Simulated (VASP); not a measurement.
Write the native input for VASP 6.6.1 that does the following.

```yaml
Task: single point
Functional: PBE
Potentials_or_basis: VASP PAW PBE potentials, release 64 (W_sv)
Cutoff: 500 eV
k_mesh: 8 × 8 × 8
Occupations: gaussian, width 0.05 eV
Spin: no spin polarisation
Dipole_correction: no
Further_INCAR_settings: ALGO = Normal; EDIFF = 1e-06; NBANDS = 13
```

The structure of W lies in POSCAR:

```
W
1.0
   -1.5923437674      1.5923437674      1.5923437674
    1.5923437674     -1.5923437674      1.5923437674
    1.5923437674      1.5923437674     -1.5923437674
W
1
Direct
    0.0000000000      0.0000000000      0.0000000000
```

These files were run (other wordings do the same):

INCAR

```
SYSTEM = W
PREC     = Accurate       ! precision mode
ENCUT    = 500            ! plane-wave cutoff, eV
EDIFF    = 1E-6           ! SCF threshold, eV
ISMEAR   = 0              ! smearing method
SIGMA    = 0.05           ! smearing width, eV
LREAL    = .False.        ! projectors in reciprocal space
LASPH    = .True.         ! aspherical terms in the spheres
NELM     = 120            ! most SCF steps
ALGO     = Normal         ! electronic algorithm
ISIF     = 2              ! what is computed and relaxed
LWAVE    = .False.        ! write WAVECAR
LCHARG   = .False.        ! write CHGCAR
GGA      = PE             ! functional
NBANDS   = 13             ! bands
GGA_COMPAT= .False.
```

KPOINTS

```
regular mesh
0
Gamma
  8 8 8
  0 0 0
```

Potentials or basis: VASP PAW PBE potentials, release 64 (W_sv).

Launch:

```sh
$ cat potpaw_PBE.64/W_sv/POTCAR > POTCAR
$ mpirun -np 1 vasp_std > vasp.out
```

It gave:

- Pressure: 0.5 GPa
- Band gap on the k mesh: zero (bands 7 and 8 overlap by 6.23 eV)

Caveat: spin-orbit coupling is left out, which moves the levels of the heavy elements.

Wall time 4.4 s on 1 thread of Intel(R) Xeon(R) Processor (Emerald Rapids) (shared host), peak memory 0.12 GiB.
